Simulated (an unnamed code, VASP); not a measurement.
GaP: VASP beside the unnamed code

```xyz
2
Lattice="0.0000 2.7626 2.6521 2.7626 0.0000 2.6521 2.7626 2.7626 0.0000" Properties=species:S:1:pos:R:3 pbc="T T T"
Ga    0.0000    0.0000    0.0000
P     4.1439    4.1439    3.9781
```

Alike in both runs: task single point; functional r2SCAN; k mesh 10 × 10 × 10; occupations gaussian, width 0.05 eV; no spin polarisation.

```csv
,VASP,unnamed code
version,VASP 6.6.1,unnamed code
potentials or method,"VASP PAW PBE potentials, release 64 (Ga_d, P)","scalar-relativistic, plane waves, PAW"
plane-wave cutoff (eV),520,500
valence electrons in the cell,18,18
```

The unnamed code gave:

```
gap on the k mesh at the Fermi level (eV)                     : 1.45
least direct gap on the mesh (eV)                             : 2.20
pressure (GPa)                                                : 0.0
traceless stress, the component that is largest in VASP (GPa) : 2.07
```

Question: Estimate VASP's values.

Answer: gap on the k mesh at the Fermi level (eV): 1.46; least direct gap on the mesh (eV): 2.18; pressure (GPa): -0.1; traceless stress, the component that is largest in VASP (GPa): 2.05.

VASP's potentials were made for PBE, not for r2SCAN.

Run times:

|  | VASP | unnamed code |
| --- | --- | --- |
| wall time | not given | 21 s |
| run on | 1 core | 1 thread |
| processor | Intel Xeon 6975P-C (Granite Rapids) | Intel Xeon at 2.5 GHz (Skylake/Cascade Lake) |
| launch command | `mpirun -np 1 vasp_std > vasp.out` | `dft run input.yaml --threads 1 --pin off --max-ram 2560MiB --backend cpu --events-out ev --progress --plain --runs-dir out` |

Each run was timed once on a shared host, so it is rough. A run may also have computed things that aren't shown. The unnamed code was a development build.
